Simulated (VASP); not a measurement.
Here is a VASP 6.6.1 calculation.

Contents of INCAR:

```
SYSTEM = HfC5
  PREC = Accurate
  ENCUT = 600
  EDIFF = 1E-7
  ISMEAR = 0
  SIGMA = 0.2
  LREAL = .FALSE.
  LASPH = .TRUE.
  NELM = 120
  ALGO = Normal
  ISIF = 3
  LWAVE = .FALSE.
  LCHARG = .FALSE.
  GGA = PE
  IBRION = 2
  NSW = 36
  EDIFFG = -0.08
  GGA_COMPAT = .FALSE.
  NELMIN = 4
```

KPOINTS

```
regular mesh
0
G
  4 4 4
  0 0 0
```

Contents of POSCAR:

```
HfC5
1.0
    2.5134518500      1.4511421000      4.0470824600
   -2.5134518500      1.4511421000      4.0470824600
    0.0000000000     -2.9022842000      4.0470824600
Hf C
1 5
Direct
    0.5000000000      0.5000000000      0.5000000000
    0.5000000000      0.5000000000      0.0000000000
    0.0000000000      0.5000000000      0.5000000000
    0.5000000000      0.0000000000      0.5000000000
    0.0833406100      0.0833406100      0.0833406100
    0.9166593900      0.9166593900      0.9166593900
```

Potentials or basis: VASP PAW PBE potentials, release 64 (Hf_pv, C).

The run is started by

```bash
$ cat potpaw_PBE.64/Hf_pv/POTCAR potpaw_PBE.64/C/POTCAR > POTCAR
$ mpirun -np 1 vasp_std > vasp.out
```

**Question.** Estimate the relaxed volume.

**Answer.** 9.43 Å³/atom.

**Question.** What does it give for the space group after relaxing (to 0.1 Å)?

**Answer.** R-3m (No. 166).

**Question.** Predict the band gap on the k mesh.

**Answer.** Zero (bands 15 and 16 overlap by 0.24 eV).

**Question.** Predict the relaxed cell.

**Answer.** a = 4.585 Å, b = 4.585 Å, c = 4.585 Å, α = 52.76°, β = 52.76°, γ = 52.76°.

Stress tensor (GPa, compression positive):
```
-0.06  0.00  0.00
 0.00 -0.06  0.00
 0.00  0.00  0.06
```

Caveat: the k points lie up to 0.46 Å⁻¹ apart in the final cell; the volume moved by over 15 % at a fixed basis, so the end points are rough; spin-orbit coupling is left out, which moves the levels of the heavy elements.

Time and hardware: the PBE cell relaxation behind this (6 atoms in its input) took 10 min of wall time on one MPI rank of Intel Xeon 8481C. The host was shared with other jobs.
